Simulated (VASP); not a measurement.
BeZn2Se3:

```
CELL_PARAMETERS angstrom
-1.92500 5.78000 2.72500
1.92500 -5.78000 2.72500
1.92500 5.78000 -2.72500
ATOMIC_POSITIONS crystal
Be 0.00000 0.00000 0.00000
Zn 0.33333 0.00000 0.33333
Zn 0.66667 0.00000 0.66667
Se 0.75000 0.25000 0.50000
Se 0.08333 0.25000 0.83333
Se 0.41667 0.25000 0.16667
```

| Item | Value |
| --- | --- |
| Program | VASP 6.6.1 |
| Task | relaxation of cell and atoms |
| Functional | PBE |
| Potentials or basis | VASP PAW PBE potentials, release 64 (Be, Zn, Se) |
| Cutoff | 600 eV |
| k mesh | 4 × 4 × 4 |
| Occupations | gaussian, width 0.15 eV |
| Spin | no spin polarisation |

At the start: pressure 5.6 GPa; volume 20.21 Å³/atom.

Where does the relaxation end?

Over 8 steps the energy falls by 87.4 meV/atom and the volume is 21.37 Å³/atom (+5.7 %); space group Imm2 (No. 44, to 0.1 Å) before and after.

The path:
```tsv
step	energy change (eV)	largest force (eV/Å)	pressure (GPa)	volume (Å³)
1	0.0000	1.8380	5.58	121.28
2	-0.3927	0.6788	-2.18	134.05
3	-0.3928	0.7011	-1.98	133.68
4	-0.4948	0.3403	-0.91	130.58
5	-0.5210	0.1361	0.11	128.14
6	-0.5210	0.1356	0.01	128.25
7	-0.5234	0.0975	0.07	128.24
8	-0.5246	0.0598	0.06	128.24
```

Final structure:
```
Be Zn Se
1.0
    -1.96092    5.88617    2.77764
     1.96092   -5.88617    2.77764
     1.96092    5.88617   -2.77764
Be Zn Se
1 2 3
Direct
  0.99998 0.99998 0.00000
  0.33635 0.00082 0.33554
  0.66528 0.00082 0.66446
  0.78179 0.28179 0.50000
  0.07745 0.23330 0.84415
  0.38914 0.23330 0.15585
```

Caveat: the k points lie up to 0.42 Å⁻¹ apart in the final cell; the relaxation stopped at a loose force limit of 0.08 eV/Å, so its end isn't a converged minimum.

The PBE cell relaxation behind this (6 atoms in its input) took 9.9 min of wall time on one MPI rank of Intel Xeon Platinum 8124M (Skylake/Cascade Lake). Command: `mpirun -np 1 vasp_std > vasp.out`. The host was shared with other jobs.
